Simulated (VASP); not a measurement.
# HfSiO4 (I4_1/amd) in VASP: a series of runs, part 2 of 2

VASP 6.6.1. Earlier steps stand in the parts before.

## Step 3: Single point, PBEsol

The input, INCAR:

```
PREC     = Accurate       # precision mode
ENCUT    = 520            # plane-wave cutoff, eV
EDIFF    = 1E-6           # SCF threshold, eV
ISMEAR   = -1             # smearing method
SIGMA    = 0.02           # smearing width, eV
LREAL    = False          # projectors in reciprocal space
LASPH    = True           # aspherical terms in the spheres
NELM     = 80             # most SCF steps
ALGO     = Normal         # electronic algorithm
ISIF     = 2              # what is computed and relaxed
LWAVE    = False          # write WAVECAR
LCHARG   = True           # write CHGCAR
GGA      = PS             # functional
LELF     = True           # ELF
LVHAR    = True         
NBANDS   = 50             # bands
```

The input, KPOINTS:

```
Automatic mesh
0
Gamma
  6 6 6
```

The input, POSCAR:

```
HfSiO4
1.0
   -3.2910992814      3.2910992814      2.9830502976
    3.2910992814     -3.2910992814      2.9830502976
    3.2910992814      3.2910992814     -2.9830502976
Hf Si O
2 2 8
Direct
    0.7500000000      0.2500000000      0.5000000000
    0.0000000000      0.0000000000      0.0000000000
    0.2500000000      0.7500000000      0.5000000000
    0.5000000000      0.5000000000      0.0000000000
    0.1333343559      0.3181252290      0.8152091269
    0.0681252290      0.7529161020      0.6847908731
    0.5029161020      0.3181252290      0.1847908731
    0.0681252290      0.3833343559      0.3152091269
    0.6166656441      0.9318747710      0.6847908731
    0.6818747710      0.8666656441      0.1847908731
    0.2470838980      0.9318747710      0.3152091269
    0.6818747710      0.4970838980      0.8152091269
```

Potentials or basis: VASP PAW PBE potentials, release 64 (Hf_pv, Si, O).

On the command line:

```
cat potpaw_PBE.64/Hf_pv/POTCAR potpaw_PBE.64/Si/POTCAR potpaw_PBE.64/O/POTCAR > POTCAR
mpirun -np 1 vasp_std > vasp.out
```

OUTCAR:

```text
PREC = Accurate
   ENCUT = 520
   EDIFF = 1E-6
   ISMEAR = -1
   LREAL = False
   LASPH = True
   NELM = 80
   ISIF = 2
   GGA = PS

 ion  position               nearest neighbor table
   1  0.750  0.250  0.500-   5 2.11  10 2.11   7 2.11  12 2.11   6 2.25  11 2.25   9 2.25   8 2.25
                             3 2.98   3 2.98   2 3.61   2 3.61   2 3.61   2 3.61
   2  0.000  0.000  0.000-   8 2.11   9 2.11   6 2.11  11 2.11   7 2.25  12 2.25   5 2.25  10 2.25
                             4 2.98   4 2.98   1 3.61   1 3.61   1 3.61   1 3.61
   3  0.250  0.750  0.500-   6 1.63  11 1.63   9 1.63   8 1.63   1 2.98   1 2.98
   4  0.500  0.500  0.000-   7 1.63  12 1.63  10 1.63   5 1.63   2 2.98   2 2.98
   5  0.133  0.318  0.815-   4 1.63   1 2.11   2 2.25
   6  0.068  0.753  0.685-   3 1.63   2 2.11   1 2.25
   7  0.503  0.318  0.185-   4 1.63   1 2.11   2 2.25
   8  0.068  0.383  0.315-   3 1.63   2 2.11   1 2.25
   9  0.617  0.932  0.685-   3 1.63   2 2.11   1 2.25
  10  0.682  0.867  0.185-   4 1.63   1 2.11   2 2.25
  11  0.247  0.932  0.315-   3 1.63   2 2.11   1 2.25
  12  0.682  0.497  0.815-   4 1.63   1 2.11   2 2.25

  LATTYP: Found a body centered tetragonal cell.
 ALAT       =     6.5821985628
[... 215 lines left out ...]
      3     -26.0020      2.00000
      4     -25.9912      2.00000
      5     -25.8945      2.00000
      6     -25.8945      2.00000
[... 1261 lines left out ...]
     49      11.9889      0.00000
     50      12.5970      0.00000

 [... further k-points ...]
[... 5 lines left out ...]
  --------------------------------------------------------------------------------------
  -------------------------------------------------------------------------------------
  Total       -1.2133989     -1.2133989     -0.8068208      0.0000000      0.0000000      0.0000000
  in kB      -15.0422094    -15.0422094    -10.0019608      0.0000000      0.0000000      0.0000000
  external PRESSURE =     -13.3621265 kB  Pullay stress =       0.0000000 kB

 VOLUME and BASIS-vectors are now :
 -----------------------------------------------------------------------------
  energy-cutoff  :      520.00
  volume of cell :      129.24
      direct lattice vectors                 reciprocal lattice vectors
    -3.291099281  3.291099281  2.983050298     0.000000000  0.151924922  0.167613667
     3.291099281 -3.291099281  2.983050298     0.151924922  0.000000000  0.167613667
     3.291099281  3.291099281 -2.983050298     0.151924922  0.151924922  0.000000000

 POSITION                                       TOTAL-FORCE (eV/Angst)
 -----------------------------------------------------------------------------------
      0.00000      3.29110      1.49153        -0.000000      0.000000      0.000000
      0.00000      0.00000      0.00000        -0.000000      0.000000      0.000000
      3.29110      0.00000      1.49153        -0.000000      0.000000      0.000000
      0.00000      0.00000      2.98305        -0.000000      0.000000      0.000000
      3.29110      2.07477     -1.08508        -0.000000     -0.161965     -0.162546
      4.50743      0.00000      0.40644         0.161965      0.000000     -0.162546
      0.00000      1.21633      1.89797        -0.000000      0.161965     -0.162546
      2.07477      0.00000      0.40644        -0.161965      0.000000     -0.162546
      3.29110      1.21633      2.57661        -0.000000      0.161965      0.162546
      1.21633     -0.00000      4.06813         0.161965     -0.000000      0.162546
      3.29110     -1.21633      2.57661        -0.000000     -0.161965      0.162546
      2.07477      3.29110      1.08508        -0.161965     -0.000000      0.162546
 -----------------------------------------------------------------------------------
    total drift:                                0.000000     -0.000000      0.000000

  FREE ENERGIE OF THE ION-ELECTRON SYSTEM (eV)
  ---------------------------------------------------
  free  energy   TOTEN  =      -113.4487871381 eV

  energy  without entropy=     -113.4487871381  energy(sigma->0) =     -113.44878714
```

OSZICAR:

```text
N       E                     dE             d eps       ncg     rms          rms(c)
DAV:   1     0.451096936521E+03    0.45110E+03   -0.42321E+04  3000   0.149E+03
DAV:   2    -0.994680009663E+02   -0.55056E+03   -0.53370E+03  3634   0.366E+02
DAV:   3    -0.128467043834E+03   -0.28999E+02   -0.28859E+02  3680   0.810E+01
DAV:   4    -0.128826161425E+03   -0.35912E+00   -0.35858E+00  3888   0.985E+00
DAV:   5    -0.128830774105E+03   -0.46127E-02   -0.46109E-02  3760   0.104E+00    0.741E+01
DAV:   6    -0.113692996429E+03    0.15138E+02   -0.60216E+01  3406   0.349E+01    0.598E+01
DAV:   7    -0.113514664704E+03    0.17833E+00   -0.30105E+00  3820   0.812E+00    0.396E+01
DAV:   8    -0.113489205829E+03    0.25459E-01   -0.45600E-01  3664   0.400E+00    0.101E+01
DAV:   9    -0.113448972855E+03    0.40233E-01   -0.16115E-01  3412   0.207E+00    0.286E+00
DAV:  10    -0.113448851533E+03    0.12132E-03   -0.90753E-03  3828   0.504E-01    0.431E-01
DAV:  11    -0.113448710958E+03    0.14057E-03   -0.97565E-04  3630   0.157E-01    0.379E-01
DAV:  12    -0.113448771100E+03   -0.60142E-04   -0.13317E-04  3688   0.544E-02    0.136E-01
DAV:  13    -0.113448787315E+03   -0.16215E-04   -0.16104E-05  3822   0.216E-02    0.431E-02
DAV:  14    -0.113448787138E+03    0.17732E-06   -0.62696E-07  2272   0.458E-03
   1 F= -.11344879E+03 E0= -.11344879E+03  d E =-.725099E-12
```

It took 2 min on 1 thread of AMD EPYC 9R45 (Zen 5), shared host; peak memory 0.31 GiB.

What came out:

| Property | Result |
| --- | --- |
| Free energy | -113.4488 eV |
| Pressure | -1.3 GPa |
| Largest force | 0.229 eV/Å |
| Band gap on the k mesh | 5.34 eV (least direct gap 5.69 eV) |

Forces on the atoms (eV/Å):
```
Hf   0.000  0.000  0.000
Hf   0.000  0.000  0.000
Si   0.000  0.000  0.000
Si   0.000  0.000  0.000
O    0.000 -0.162 -0.163
O    0.162  0.000 -0.163
O    0.000  0.162 -0.163
O   -0.162  0.000 -0.163
O    0.000  0.162  0.163
O    0.162  0.000  0.163
O    0.000 -0.162  0.163
O   -0.162  0.000  0.163
```

Stress tensor (GPa, compression positive):
```
-1.50  0.00  0.00
 0.00 -1.50  0.00
 0.00  0.00 -1.00
```

Levels at points of the mesh, in eV from the valence-band top:
| k point | band 34 | band 35 | band 36 | band 37 | band 38 | band 39 | band 40 | band 41 | band 42 | band 43 |
| --- | --- | --- | --- | --- | --- | --- | --- | --- | --- | --- |
| (0.00, 0.00, 0.00) | -0.66 | -0.58 | -0.58 | -0.55 | 0.00 | 5.73 | 6.00 | 6.06 | 6.18 | 6.18 |
| (0.50, 0.00, 0.00) | -1.14 | -0.97 | -0.83 | -0.26 | -0.20 | 5.62 | 5.77 | 6.55 | 6.73 | 6.83 |
| (0.50, 0.50, 0.00) | -1.00 | -0.93 | -0.93 | -0.61 | -0.61 | 5.34 | 5.34 | 6.48 | 6.48 | 6.51 |
| (0.50, 0.50, 0.50) | -1.34 | -1.11 | -1.11 | -0.88 | -0.88 | 6.23 | 6.23 | 6.52 | 6.52 | 6.72 |

Caveat: the PAW data sets were made with another functional, which shifts forces and pressure a little; spin-orbit coupling is left out, which moves the levels of the heavy elements. A k mesh can miss the band edges.
